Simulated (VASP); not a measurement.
Wanted: the native input for a VASP 6.6.1 run.

* Task: electric field gradients
* Functional: PBEsol
* Potentials or basis: VASP PAW PBE potentials, release 64 (Nb_sv, Pd)
* Cutoff: 520 eV
* k mesh: 18 × 18 × 18
* Occupations: fermi-dirac, width 0.05 eV
* Spin: no spin polarisation
* Dipole correction: no
* Further INCAR settings: ALGO = Normal; EDIFF = 1e-08; NBANDS = 24

The structure of NbPd2 lies in POSCAR:

```
NbPd2
1.0
   -1.4176141950      1.9722901550      4.2204657500
    1.4176141950     -1.9722901550      4.2204657500
    1.4176141950      1.9722901550     -4.2204657500
Nb Pd
1 2
Direct
    0.0000000000      0.0000000000      0.0000000000
    0.6665762700      0.6665762700      0.0000000000
    0.3334237300      0.3334237300      0.0000000000
```

The input as run:

INCAR

```
ALGO = Normal
EDIFF = 1E-8
ENCUT = 520
GGA = PS
ISIF = 2
ISMEAR = -1
LASPH = T
LCHARG = F
LEFG = T
LREAL = F
LWAVE = F
NBANDS = 24
NELM = 100
PREC = Accurate
SIGMA = 0.05
```

KPOINTS

```
k-points
0
Gamma
  18 18 18
```

Potentials or basis: VASP PAW PBE potentials, release 64 (Nb_sv, Pd).

Run with:

```bash
$ cat potpaw_PBE.64/Nb_sv/POTCAR potpaw_PBE.64/Pd/POTCAR > POTCAR
$ mpirun -np 1 vasp_std > vasp.out
```

It gave:

```
Pressure                                : -6.6 GPa
Largest force                           : 0.072 eV/Å
Band gap on the k mesh                  : zero (an odd number of electrons rules out a gap without spin polarisation)
Largest electric field gradient by atom : Nb +37.1; Pd +30.3 V/Å²
```

Caveat: the cell stands under tension; without QUAD_EFG the Cq values of the log hold for a quadrupole moment of 1 mb, not for the nuclei; the PAW data sets were made with another functional, which shifts forces and pressure a little.

Wall time 21 min on 1 thread of Intel(R) Xeon(R) Platinum 8259CL CPU @ 2.50GHz (Skylake/Cascade Lake), on a shared host, peak memory 0.94 GiB.
